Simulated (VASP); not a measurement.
# Pd (P4/mmm) in VASP: further runs

The runs below take Pd through electric field gradients, with PBE.

All numbers are computed with VASP 6.6.1; they aren't measurements. Logs are shortened: lines on timing, memory, paths and dates and some standing lists are left out, and cuts for length are marked.

### 1 The cell of the first run

Symmetry: P4/mmm, No. 123, tetragonal system. The conventional cell has a = 2.639 Å, b = 2.639 Å, c = 2.561 Å, α = 90.00°, β = 90.00°, γ = 90.00°. Pd (site symmetry 4/mmm) has 6 Pd at 2.56 to 2.64 Å within 3.4 Å.

### 2 Electric field gradients, PBE (z stretched by -2 % at fixed volume)

Contents of INCAR:

```
SYSTEM = Pd
PREC     = Accurate       ! precision mode
ENCUT    = 400            ! plane-wave cutoff, eV
EDIFF    = 1E-8           ! SCF threshold, eV
ISMEAR   = -1             ! smearing method
SIGMA    = 0.03           ! smearing width, eV
LREAL    = .FALSE.        ! projectors in reciprocal space
LASPH    = .TRUE.         ! aspherical terms in the spheres
NELM     = 120            ! most SCF steps
ALGO     = Normal         ! electronic algorithm
ISIF     = 2              ! what is computed and relaxed
LWAVE    = .FALSE.        ! write WAVECAR
LCHARG   = .FALSE.        ! write CHGCAR
GGA      = PE             ! functional
LEFG     = .TRUE.       
NBANDS   = 11             ! bands
GGA_COMPAT= .FALSE.
```

Contents of KPOINTS:

```
regular mesh
0
G
  13 13 13
  0 0 0
```

Contents of POSCAR:

```
Pd
1.0
    2.6394352766      0.0000000000      0.0000000000
    0.0000000000      2.6394352766      0.0000000000
    0.0000000000      0.0000000000      2.5606494632
Pd
1
Direct
    0.0000000000      0.0000000000      0.0000000000
```

Potentials or basis: VASP PAW PBE potentials, release 64 (Pd).

Started as:

```
cat potpaw_PBE.64/Pd/POTCAR > POTCAR
mpirun -np 1 vasp_std > vasp.out
```

OUTCAR:

```text
SYSTEM = Pd
   PREC = Accurate
   ENCUT = 400
   EDIFF = 1E-8
   ISMEAR = -1
   LREAL = .FALSE.
   LASPH = .TRUE.
   NELM = 120
   ISIF = 2
   GGA = PE

 ion  position               nearest neighbor table
   1  0.000  0.000  0.000-

  LATTYP: Found a simple tetragonal cell.
 ALAT       =     2.6394352766
 C/A-ratio  =     0.9701505037

  Lattice vectors:

 A1 = (   2.6394352766,   0.0000000000,   0.0000000000)
 A2 = (   0.0000000000,   2.6394352766,   0.0000000000)
 A3 = (   0.0000000000,   0.0000000000,   2.5606494632)

Analysis of symmetry for initial positions (statically):
=====================================================================
 Subroutine PRICEL returns:
 Original cell was already a primitive cell.

 Routine SETGRP: Setting up the symmetry group for a
 simple tetragonal supercell.

 Subroutine GETGRP returns: Found 16 space group operations
 (whereof 16 operations were pure point group operations)
 out of a pool of 16 trial point group operations.

The static configuration has the point symmetry D_4h.

Analysis of symmetry for dynamics (positions and initial velocities):
=====================================================================
 Subroutine PRICEL returns:
 Original cell was already a primitive cell.

 Routine SETGRP: Setting up the symmetry group for a
 simple tetragonal supercell.

 Subroutine GETGRP returns: Found 16 space group operations
 (whereof 16 operations were pure point group operations)
 out of a pool of 16 trial point group operations.

The dynamic configuration has the point symmetry D_4h.

 Subroutine INISYM returns: Found 16 space group operations
 (whereof 16 operations are pure point group operations),
 and found     1 'primitive' translations

----------------------------------------------------------------------------------------

                                     Primitive cell

  volume of cell :      17.8391

  direct lattice vectors                    reciprocal lattice vectors
     2.639435277  0.000000000  0.000000000     0.378868923  0.000000000  0.000000000
     0.000000000  2.639435277  0.000000000     0.000000000  0.378868923  0.000000000
     0.000000000  0.000000000  2.560649463     0.000000000  0.000000000  0.390525925

  length of vectors
     2.639435277  2.639435277  2.560649463     0.378868923  0.378868923  0.390525925

  position of ions in fractional coordinates (direct lattice)
     0.000000000  0.000000000  0.000000000

  ion indices of the primitive-cell ions
   primitive index   ion index
                 1           1

----------------------------------------------------------------------------------------

 KPOINTS: regular mesh

Automatic generation of k-mesh.
 Grid dimensions read from file:
 generate k-points for:   13   13   13

 Generating k-lattice:

  Cartesian coordinates                     Fractional coordinates (reciprocal lattice)
     0.029143763  0.000000000  0.000000000     0.076923077  0.000000000  0.000000000
     0.000000000  0.029143763  0.000000000     0.000000000  0.076923077  0.000000000
     0.000000000  0.000000000  0.030040456     0.000000000  0.000000000  0.076923077

  Length of vectors
     0.029143763  0.029143763  0.030040456

  Shift w.r.t. Gamma in fractional coordinates (k-lattice)
     0.000000000  0.000000000  0.000000000

 Subroutine IBZKPT returns following result:
 ===========================================

 Found    196 irreducible k-points:

 Following reciprocal coordinates:
            Coordinates               Weight
  0.000000  0.000000  0.000000      1.000000
  0.076923  0.000000  0.000000      4.000000
  0.153846  0.000000  0.000000      4.000000
  0.230769  0.000000  0.000000      4.000000
  0.307692  0.000000  0.000000      4.000000
  0.384615  0.000000  0.000000      4.000000
[... 16 lines left out ...]
  0.307692  0.307692  0.000000      4.000000
  0.384615  0.307692  0.000000      8.000000
 [... further k-points ...]
   k-points           NKPTS =    196   k-points in BZ     NKDIM =    196   number of bands    NBANDS=     11
   number of dos      NEDOS =    301   number of ions     NIONS =      1
   total plane-waves  NPLWV =   5832
   dimension x,y,z NGX =    18 NGY =   18 NGZ =   18
   dimension x,y,z NGXF=    36 NGYF=   36 NGZF=   36
   ions per type =               1
   NGX,Y,Z   is equivalent  to a cutoff of  11.34, 11.34, 11.69 a.u.
   NGXF,Y,Z  is equivalent  to a cutoff of  22.67, 22.67, 23.37 a.u.
 SYSTEM =  Pd
   PREC   = accura    normal or accurate (medium, high low for compatibility)
   ISTART =      0    job   : 0-new  1-cont  2-samecut
   ICHARG =      2    charge: 1-file 2-atom 10-const
   ISPIN  =      1    spin polarized calculation?
   LNONCOLLINEAR =      F non collinear calculations
   LSORBIT =      F    spin-orbit coupling
   LASPH  =      T    aspherical Exc in radial PAW
   ENCUT  =  400.0 eV  29.40 Ry    5.42 a.u.   4.30  4.30  4.18*2*pi/ulx,y,z
   NELM   =    120;   NELMIN=  2; NELMDL= -5     # of ELM steps
   EDIFF  = 0.1E-07   stopping-criterion for ELM
   LREAL  =      F    real-space projection
   EDIFFG = 0.1E-06   stopping-criterion for IOM
   NSW    =      0    number of steps for IOM
   IBRION =     -1    ionic relax: 0-MD 1-quasi-New 2-CG
   NFREE  =      0    steps in history (QN), initial steepest desc. (CG)
   ISIF   =      2    stress and relaxation
   ISYM   =      2    0-nonsym 1-usesym 2-fastsym
   POTIM  = 0.5000    time-step for ionic-motion
   TEBEG  =    0.0;   TEEND  =   0.0 temperature during run
   PSTRESS=    0.0 pullay stress
   NELECT =      10.0000    total number of electrons
   NUPDOWN=      -1.0000    fix difference up-down
   EMIN   =  10.00;   EMAX   =-10.00  energy-range for DOS
   EFERMI =   0.00;   METHOD = LEGACY
   ISMEAR =    -1;   SIGMA  =   0.03  broadening in eV -4-tet -1-fermi 0-gaus
   EFERMI_NEDOS =   21; number of points for ismear=-14 and -15
   IALGO  =     38    algorithm
   IMIX   =      4    mixing-type and parameters
     AMIX     =   0.40;   BMIX     =  1.00
     AMIX_MAG =   1.60;   BMIX_MAG =  1.00
  volume/ion in A,a.u.               =      17.84       120.38
  Fermi-wavevector in a.u.,A,eV,Ry     =   1.349846  2.550838 24.790948  1.822083
  Thomas-Fermi vector in A             =   2.477399
   LORBIT       =      0    0 simple, 1 ext, 2 COOP (PROOUT), +10 PAW based schemes
   GGA     = PE    functional components
   LHFCALC =     F    Hartree Fock is set to
   AEXX    =    0.0000 exact exchange contribution
   IVDW    =     0    specifies the selected vdW correction
   LEPSILON=     F    determine dielectric tensor
   LRPA    =     F    only Hartree local field effects (RPA)
 non-spin polarized calculation
  energy-cutoff  :      400.00
  volume of cell :       17.84
 maximum number of plane-waves:       336
 NGX is ok and might be reduce to    18
   NGX =  9   NGY =  9   NGZ =  9

 number of electron      10.0000001 magnetization

 Free energy of the ion-electron system (eV)
  ---------------------------------------------------
  ext. energy  EPLUGINS =         0.00000000
  ---------------------------------------------------
  free energy    TOTEN  =        -4.70738811 eV

  energy without entropy =       -4.70288109  energy(sigma->0) =       -4.70513460

 E-fermi :   7.1614     XC(G=0): -11.9003

 val. band max:        7.1583159357   @ k =   0.0000   0.0000   0.2308
 cond. band min:       7.1641461343   @ k =   0.3846   0.0769   0.0769
 fundamental gap:      0.0058301986
 Fermi energy:         7.1614219144

 k-point     1 :       0.0000    0.0000    0.0000
  band No.  band energies     occupation
      1       1.2412      2.00000
      2       2.5893      2.00000
      3       2.7853      2.00000
      4       7.0817      1.86910
      5       7.1999      0.43381
      6       7.1999      0.43381
      7      23.1704      0.00000
      8      23.1704      0.00000
      9      24.4665      0.00000
     10      29.5412      0.00000
     11      29.6298      0.00000

 k-point     2 :       0.0769    0.0000    0.0000
  band No.  band energies     occupation
      1       1.3846      2.00000
      2       2.6314      2.00000
      3       2.8847      2.00000
      4       6.9858      1.99428
      5       7.1110      1.68565
      6       7.2072      0.35761
      7      22.0153      0.00000
      8      23.4153      0.00000
      9      24.7070      0.00000
     10      29.3427      0.00000
     11      30.3977      0.00000

 k-point     3 :       0.1538    0.0000    0.0000
  band No.  band energies     occupation
      1       1.7609      2.00000
      2       2.7202      2.00000
      3       3.2455      2.00000
      4       6.7294      2.00000
      5       6.8728      1.99987
      6       7.2271      0.20116
      7      19.8040      0.00000
      8      24.1116      0.00000
      9      25.3929      0.00000
     10      28.5951      0.00000
     11      30.1900      0.00000

 k-point     4 :       0.2308    0.0000    0.0000
  band No.  band energies     occupation
      1       2.2232      2.00000
      2       2.8325      2.00000
      3       3.9539      2.00000
      4       6.3894      2.00000
      5       6.5547      2.00000
      6       7.2557      0.08269
      7      17.4817      0.00000
      8      25.1612      0.00000
      9      26.4323      0.00000
     10      27.5895      0.00000
     11      29.8945      0.00000
[... 239 lines left out ...]
 k-point    22 :       0.4615    0.2308    0.0000
  band No.  band energies     occupation
      1       3.1984      2.00000
      2       3.8172      2.00000
      3       5.0220      2.00000
      4       5.9563      2.00000
      5       6.7431      2.00000
      6       9.5054      0.00000
      7      12.3359      0.00000
      8      22.5265      0.00000
      9      24.1637      0.00000
     10      28.5964      0.00000
     11      32.5476      0.00000

 k-point    23 :       0.3077    0.3077    0.0000
  band No.  band energies     occupation
      1       3.1087      2.00000
      2       3.6824      2.00000
      3       5.5112      2.00000
      4       6.3412      2.00000
      5       6.4249      2.00000
      6       7.3794      0.00140
      7      16.1123      0.00000
      8      19.0530      0.00000
      9      25.5809      0.00000
     10      30.0883      0.00000
     11      30.9131      0.00000

 k-point    24 :       0.3846    0.3077    0.0000
  band No.  band energies     occupation
      1       3.2268      2.00000
      2       3.4314      2.00000
      3       5.9657      2.00000
      4       6.1425      2.00000
      5       6.4295      2.00000
      6       8.6926      0.00000
      7      14.5182      0.00000
      8      19.5786      0.00000
      9      23.9110      0.00000
     10      29.7223      0.00000
     11      32.1250      0.00000

 [... further k-points ...]

------------------------ aborting loop because EDIFF is reached ----------------------------------------

  FORCE on cell =-STRESS in cart. coord.  units (eV):
  Direction    XX          YY          ZZ          XY          YZ          ZX
  --------------------------------------------------------------------------------------
  -------------------------------------------------------------------------------------
  Total       -0.3682863     -0.3682863      0.5880511      0.0000000      0.0000000      0.0000000
  in kB      -33.0768344    -33.0768344     52.8145340      0.0000000      0.0000000      0.0000000
  external PRESSURE =      -4.4463783 kB  Pullay stress =       0.0000000 kB

 VOLUME and BASIS-vectors are now :
 -----------------------------------------------------------------------------
  energy-cutoff  :      400.00
  volume of cell :       17.84
      direct lattice vectors                 reciprocal lattice vectors
     2.639435277  0.000000000  0.000000000     0.378868923  0.000000000  0.000000000
     0.000000000  2.639435277  0.000000000     0.000000000  0.378868923  0.000000000
     0.000000000  0.000000000  2.560649463     0.000000000  0.000000000  0.390525925

 POSITION                                       TOTAL-FORCE (eV/Angst)
 -----------------------------------------------------------------------------------
      0.00000      0.00000      0.00000         0.000000      0.000000      0.000000
 -----------------------------------------------------------------------------------
    total drift:                                0.000000      0.000000      0.000000

  FREE ENERGIE OF THE ION-ELECTRON SYSTEM (eV)
  ---------------------------------------------------
  free  energy   TOTEN  =        -4.7073881069 eV

  energy  without entropy=       -4.7028810903  energy(sigma->0) =       -4.70513460

 Electric field gradients (V/A^2)
---------------------------------------------------------------------
 ion       V_xx      V_yy      V_zz      V_xy      V_xz      V_yz
---------------------------------------------------------------------
   1      -3.160    -3.160     6.319    -0.000     0.000    -0.000
---------------------------------------------------------------------

 Electric field gradients after diagonalization (V/A^2)
 (convention: |V_zz| > |V_xx| > |V_yy|)
----------------------------------------------------------------------
 ion       V_xx      V_yy      V_zz     asymmetry (V_yy - V_xx)/ V_zz
----------------------------------------------------------------------
   1      -3.160    -3.160     6.319       0.000
----------------------------------------------------------------------

           NMR quadrupolar parameters

 Cq : quadrupolar parameter    Cq=e*Q*V_zz/h
 eta: asymmetry parameters     (V_yy - V_xx)/ V_zz
 Q  : nuclear electric quadrupole moment in mb (millibarn)
----------------------------------------------------------------------
 ion       Cq(MHz)       eta       Q (mb)
----------------------------------------------------------------------
   1       0.015       0.000       1.000
----------------------------------------------------------------------
```

Wall time 18 s (1 thread of Intel Xeon 8481C, shared host); peak memory 0.13 GiB.

What came out:

* Free energy: -4.7074 eV
* Pressure: -0.4 GPa
* Band gap on the k mesh: zero (bands 5 and 6 overlap by 1.79 eV)
* Largest electric field gradient by atom: Pd +6.3 V/Å²

Electric field gradients, principal values (V/Å²):
```tsv
atom	least	middle	greatest (by size)
1 Pd	-3.160	-3.160	6.319
```

Caveat: the stress differs along the axes, from -3 to 5 GPa; without QUAD_EFG the Cq values of the log hold for a quadrupole moment of 1 mb, not for the nuclei.

(Part 1 of 3 ends here.)
